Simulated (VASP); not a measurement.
# ZrH5 (R-3m) in VASP: relaxation of cell and atoms with PBE

Aim: the relaxation of cell and atoms of ZrH5 with PBE.

Program: VASP 6.6.1. These are calculated values, not measurements. Logs are shortened: lines on timing, memory, paths and dates and some standing lists are left out, and cuts for length are marked.

### Step 1. The cell of the first run

It takes space group R-3m (No. 166, trigonal). The conventional cell has a = 4.550 Å, b = 4.550 Å, c = 10.083 Å, α = 90.00°, β = 90.00°, γ = 120.00°. Within 2.8 Å of Zr (site symmetry -3m) lie 14 H at 2.13 to 2.75 Å. Within 2.3 Å of H (site symmetry 2/m) lie 6 H at 1.58 to 2.27 Å and 2 Zr at 2.13 Å. Within 2.1 Å of H (site symmetry 3m) lie 3 H at 1.58 Å.

The cell was generated, and may not be a known phase.

### Step 2. Relaxation of cell and atoms, PBE

File INCAR:

```
PREC = Accurate
ENCUT = 500
EDIFF = 1E-7
ISMEAR = 0
SIGMA = 0.2
LREAL = False
LASPH = True
NELM = 120
ALGO = Normal
ISIF = 3
LWAVE = False
LCHARG = False
GGA = PE
IBRION = 2
NSW = 36
EDIFFG = -0.08
GGA_COMPAT = False
NELMIN = 4
```

File KPOINTS:

```
Automatic mesh
0
Gamma
  4 4 4
```

File POSCAR:

```
ZrH5
1.0
    2.2749709700      1.3134551000      3.3611206500
   -2.2749709700      1.3134551000      3.3611206500
    0.0000000000     -2.6269102000      3.3611206500
Zr H
1 5
Direct
    0.5000000000      0.5000000000      0.5000000000
    0.5000000000      0.5000000000      0.0000000000
    0.0000000000      0.5000000000      0.5000000000
    0.5000000000      0.0000000000      0.5000000000
    0.2463316900      0.2463316900      0.2463316900
    0.7536683100      0.7536683100      0.7536683100
```

Potentials or basis: VASP PAW PBE potentials, release 64 (Zr_sv, H).

On the command line:

```sh
$ cat potpaw_PBE.64/Zr_sv/POTCAR potpaw_PBE.64/H/POTCAR > POTCAR
$ mpirun -np 1 vasp_std > vasp.out
```

OUTCAR:

```text
PREC = Accurate
   ENCUT = 500
   EDIFF = 1E-7
   ISMEAR = 0
   LREAL = False
   LASPH = True
   NELM = 120
   ISIF = 3
   GGA = PE
   IBRION = 2
   NSW = 36
   EDIFFG = -0.08
   NELMIN = 4

 ion  position               nearest neighbor table
   1  0.500  0.500  0.500-   2 2.13   2 2.13   4 2.13   3 2.13   4 2.13   3 2.13
   2  0.500  0.500  0.000-   1 2.13   1 2.13
   3  0.000  0.500  0.500-   1 2.13   1 2.13
   4  0.500  0.000  0.500-   1 2.13   1 2.13
   5  0.246  0.246  0.246-
   6  0.754  0.754  0.754-

  LATTYP: Found a trigonal (rhomboedric) cell.
 ALAT       =     4.2658866884
 COS(alpha) =     0.4311954220

  Lattice vectors:

 A1 = (   2.2749709700,   1.3134551000,   3.3611206500)
 A2 = (  -2.2749709700,   1.3134551000,   3.3611206500)
 A3 = (   0.0000000000,  -2.6269102000,   3.3611206500)

Analysis of symmetry for initial positions (statically):
=====================================================================
 Subroutine PRICEL returns:
 Original cell was already a primitive cell.

 Routine SETGRP: Setting up the symmetry group for a
 trigonal (rhombohedral) supercell.

 Subroutine GETGRP returns: Found 12 space group operations
 (whereof 12 operations were pure point group operations)
 out of a pool of 12 trial point group operations.

The static configuration has the point symmetry D_3d.

Analysis of symmetry for dynamics (positions and initial velocities):
=====================================================================
 Subroutine PRICEL returns:
 Original cell was already a primitive cell.

 Routine SETGRP: Setting up the symmetry group for a
 trigonal (rhombohedral) supercell.

 Subroutine GETGRP returns: Found 12 space group operations
 (whereof 12 operations were pure point group operations)
 out of a pool of 12 trial point group operations.

The dynamic configuration has the point symmetry D_3d.

 Subroutine INISYM returns: Found 12 space group operations
 (whereof 12 operations are pure point group operations),
 and found     1 'primitive' translations

----------------------------------------------------------------------------------------

                                     Primitive cell

  volume of cell :      60.2596

  direct lattice vectors                    reciprocal lattice vectors
     2.274970970  1.313455100  3.361120650     0.219783024  0.126891788  0.099173272
[... 93 lines left out ...]
   NELECT =      17.0000    total number of electrons
   NUPDOWN=      -1.0000    fix difference up-down
   EMIN   =  10.00;   EMAX   =-10.00  energy-range for DOS
   EFERMI =   0.00;   METHOD = LEGACY
   ISMEAR =     0;   SIGMA  =   0.20  broadening in eV -4-tet -1-fermi 0-gaus
   EFERMI_NEDOS =   21; number of points for ismear=-14 and -15
   IALGO  =     38    algorithm
   IMIX   =      4    mixing-type and parameters
     AMIX     =   0.40;   BMIX     =  1.00
     AMIX_MAG =   1.60;   BMIX_MAG =  1.00
  volume/ion in A,a.u.               =      10.04        67.78
  Fermi-wavevector in a.u.,A,eV,Ry     =   1.073698  2.028996 15.685182  1.152828
  Thomas-Fermi vector in A             =   2.209505
   LORBIT       =      0    0 simple, 1 ext, 2 COOP (PROOUT), +10 PAW based schemes
   GGA     = PE    functional components
   LHFCALC =     F    Hartree Fock is set to
   AEXX    =    0.0000 exact exchange contribution
   IVDW    =     0    specifies the selected vdW correction
   LEPSILON=     F    determine dielectric tensor
   LRPA    =     F    only Hartree local field effects (RPA)
 conjugate gradient relaxation of ions
 non-spin polarized calculation
 Gauss-broadening in eV      SIGMA  =   0.20
  energy-cutoff  :      500.00
  volume of cell :       60.26
 maximum number of plane-waves:      1548
   NGX = 15   NGY = 15   NGZ = 15

--------------------------------------- Ionic step        1  -------------------------------------------

 number of electron      17.0000000 magnetization

 Free energy of the ion-electron system (eV)
  ---------------------------------------------------
  ext. energy  EPLUGINS =         0.00000000
  ---------------------------------------------------
  free energy    TOTEN  =       -21.87728751 eV

  energy without entropy =      -21.82037269  energy(sigma->0) =      -21.84883010

------------------------ aborting loop because EDIFF is reached ----------------------------------------

  FORCE on cell =-STRESS in cart. coord.  units (eV):
  Direction    XX          YY          ZZ          XY          YZ          ZX
  --------------------------------------------------------------------------------------
  -------------------------------------------------------------------------------------
  Total       -4.0311095     -4.0311095     -8.4000513      0.0000000      0.0000000      0.0000000
  in kB     -107.1787616   -107.1787613   -223.3397762      0.0000000      0.0000000      0.0000000
  external PRESSURE =    -145.8990997 kB  Pullay stress =       0.0000000 kB
[... 27 lines left out ...]
--------------------------------------- Ionic step        2  -------------------------------------------

 number of electron      17.0000002 magnetization

 E-fermi :   3.8671     XC(G=0):  -9.3370

 val. band max:        3.7740454968   @ k =   0.5000   0.0000   0.0000
 cond. band min:       3.9117298344   @ k =   0.5000   0.2500   0.0000
 fundamental gap:      0.1376843376
 Fermi energy:         3.8671072104

 k-point     1 :       0.0000    0.0000    0.0000
  band No.  band energies     occupation
      1     -46.0074      2.00000
      2     -23.9979      2.00000
      3     -23.9979      2.00000
      4     -23.9470      2.00000
      5      -6.1921      2.00000
      6      -0.6229      2.00000
      7      -0.6229      2.00000
      8       1.3122      2.00000
      9       3.1827      2.00000
     10       4.9287      0.00000
     11       4.9287      0.00000
     12       9.7489      0.00000
[... 257 lines left out ...]
--------------------------------------- Ionic step        4  -------------------------------------------

 number of electron      16.9999998 magnetization

 Free energy of the ion-electron system (eV)
  ---------------------------------------------------
  ext. energy  EPLUGINS =         0.00000000
  ---------------------------------------------------
  free energy    TOTEN  =       -22.74705987 eV

  energy without entropy =      -22.69098733  energy(sigma->0) =      -22.71902360

 E-fermi :   4.8955     XC(G=0):  -9.7830

 val. band max:        4.8710379366   @ k =   0.5000   0.0000   0.0000
 cond. band min:       4.9249490749   @ k =   0.5000   0.2500   0.0000
 fundamental gap:      0.0539111383
 Fermi energy:         4.8955218029

 k-point     1 :       0.0000    0.0000    0.0000
  band No.  band energies     occupation
      1     -44.7848      2.00000
      2     -22.8030      2.00000
      3     -22.8030      2.00000
      4     -22.7774      2.00000
      5      -6.0266      2.00000
      6      -0.3414      2.00000
      7      -0.3414      2.00000
      8       2.0245      2.00000
      9       4.2301      2.00000
     10       6.0823      0.00000
     11       6.0823      0.00000
     12      11.2712      0.00000
[... 211 lines left out ...]
  FREE ENERGIE OF THE ION-ELECTRON SYSTEM (eV)
  ---------------------------------------------------
  free  energy   TOTEN  =       -22.7470598654 eV

  energy  without entropy=      -22.6909873317  energy(sigma->0) =      -22.71902360

 reached required accuracy - stopping structural energy minimisation
```

OSZICAR:

```text
N       E                     dE             d eps       ncg     rms          rms(c)
DAV:   1     0.104951754890E+03    0.10495E+03   -0.80967E+03   312   0.120E+03
DAV:   2    -0.162766214542E+02   -0.12123E+03   -0.11778E+03   364   0.304E+02
DAV:   3    -0.245847696783E+02   -0.83081E+01   -0.81875E+01   604   0.696E+01
[... 47 lines left out ...]
DAV:   7    -0.227470580650E+02   -0.12670E-05   -0.31443E-05   444   0.351E-02    0.892E-03
DAV:   8    -0.227470598407E+02   -0.17757E-05   -0.15612E-06   416   0.154E-02    0.116E-03
DAV:   9    -0.227470596180E+02    0.22275E-06   -0.39650E-08   212   0.232E-03    0.155E-03
DAV:  10    -0.227470598712E+02   -0.25327E-06   -0.28530E-08   188   0.228E-03    0.155E-04
DAV:  11    -0.227470598654E+02    0.58656E-08   -0.52957E-09   184   0.816E-04
   4 F= -.22747060E+02 E0= -.22719024E+02  d E =-.869772E+00
```

Wall time 44 s (1 thread of Intel Xeon 8481C, shared host); peak memory 0.19 GiB.

Results:

```
Free energy                           : -22.7471 eV
Relaxed volume                        : 7.79 Å³/atom
Relaxed cell                          : a = 3.845 Å, b = 3.845 Å, c = 3.845 Å, α = 67.64°, β = 67.64°, γ = 67.64°
Space group after relaxing (to 0.1 Å) : R-3m (No. 166)
Energy gained by relaxing             : 145.0 meV/atom
Ionic steps                           : 4
Pressure after relaxing               : 0.4 GPa
Largest force after relaxing          : 0.010 eV/Å
Band gap on the k mesh                : zero (an odd number of electrons rules out a gap without spin polarisation)
```

Forces on the atoms (eV/Å):
```
Zr   0.000  0.000  0.000
H    0.000  0.000  0.000
H    0.000  0.000  0.000
H    0.000  0.000  0.000
H    0.000  0.000 -0.010
H    0.000  0.000  0.010
```

Step by step:
```csv
step,energy change (eV),largest force (eV/Å),pressure (GPa),volume (Å³)
1,0.0000,0.1055,-14.59,60.26
2,-0.6672,0.0894,-8.84,52.61
3,-0.8611,0.0178,-2.12,47.99
4,-0.8698,0.0102,0.38,46.73
```

Final structure:
```xyz
6
Lattice="2.1400 1.2355 2.9455 -2.1400 1.2355 2.9455 0.0000 -2.4710 2.9455" Properties=species:S:1:pos:R:3 pbc="T T T"
Zr    0.0000    0.0000    4.4182
H     0.0000   -1.2355    5.8909
H     1.0700    0.6178    5.8909
H    -1.0700    0.6178    5.8909
H     0.0000    0.0000    2.1852
H     0.0000    0.0000    6.6512
```

Levels at points of the mesh, in eV from the Fermi level:
```tsv
k point	band 4	band 5	band 6	band 7	band 8	band 9	band 10	band 11	band 12
(0.00, 0.00, 0.00)	-27.67	-10.92	-5.24	-5.24	-2.87	-0.67	1.19	1.19	6.38
(0.50, 0.00, 0.00)	-27.69	-9.43	-6.93	-5.28	-0.02	1.09	1.34	1.52	2.36
(0.50, 0.50, 0.00)	-27.70	-8.00	-7.60	-3.57	-2.47	1.13	1.51	1.60	1.71
(0.50, 0.50, 0.50)	-27.78	-8.05	-6.24	-1.87	-1.87	-0.57	-0.57	1.50	1.50
```

Caveat: the k points lie up to 0.46 Å⁻¹ apart in the final cell, too coarse for converged energies and pressures of a metal; the volume moved by over 15 % at a fixed basis, so the end points are rough; an odd number of electrons without spin polarisation forces a metal; a magnetic or distorted state may lie lower.

The gap in the log of VASP goes by the Fermi energy; the results here count the filled bands.